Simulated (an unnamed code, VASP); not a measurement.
**Two plane-wave programs on PbS**

```
CELL_PARAMETERS angstrom
3.65366 0.00000 0.00000
0.00000 3.65366 0.00000
0.00000 0.00000 3.65366
ATOMIC_POSITIONS crystal
Pb 0.00000 0.00000 0.00000
S 0.50000 0.50000 0.50000
```

Alike in both runs: task relaxation of cell and atoms; functional PBEsol; k mesh 7 × 7 × 7; occupations fermi-dirac, width 0.05 eV; no spin polarisation.

```csv
,VASP,unnamed code
version,VASP 6.6.1,unnamed code
potentials or method,"VASP PAW PBE potentials, release 64 (Pb_d, S)",unnamed-code PAW
plane-wave cutoff (eV),600,420
valence electrons in the cell,20,20
```

|  | VASP | unnamed code | unnamed code less VASP |
| --- | --- | --- | --- |
| gap on the k mesh at the Fermi level, each at its own relaxed structure (eV) | none | none | - |
| relaxed volume (Å³/atom) | 22.82 | 22.81 | -0.014 |
| relaxed length of the cell vector where the two differ most in proportion (Å) | 3.574 | 3.573 | -0.0007 |

VASP's potentials were made for PBE, not for PBEsol. A gap of «none» marks a metal or a gap that the smearing closes.

Spin-orbit coupling is off throughout. Noted on the unnamed code's run: the plane-wave basis is chosen anew once the cell has moved, so the energies of steps on either side of that aren't comparable.

Time and hardware:

|  | VASP | unnamed code |
| --- | --- | --- |
| wall time | not given | 2.9 s |
| run on | 1 core | 2 threads |
| processor | AMD EPYC 9R45 (Zen 5) | Arm Neoverse V2 |
| launch command | `mpirun -np 1 vasp_std > vasp.out` | `dft run input.yaml --threads 2 --pin off --max-ram 5632MiB --backend cpu --events-out ev --progress --plain --runs-dir out` |

Each time is that of a single run on a host shared with other jobs, which can slow it. The unnamed code's time covers its whole relaxation, of 5 steps. The unnamed code was a development build. These times show the scale of the cost.
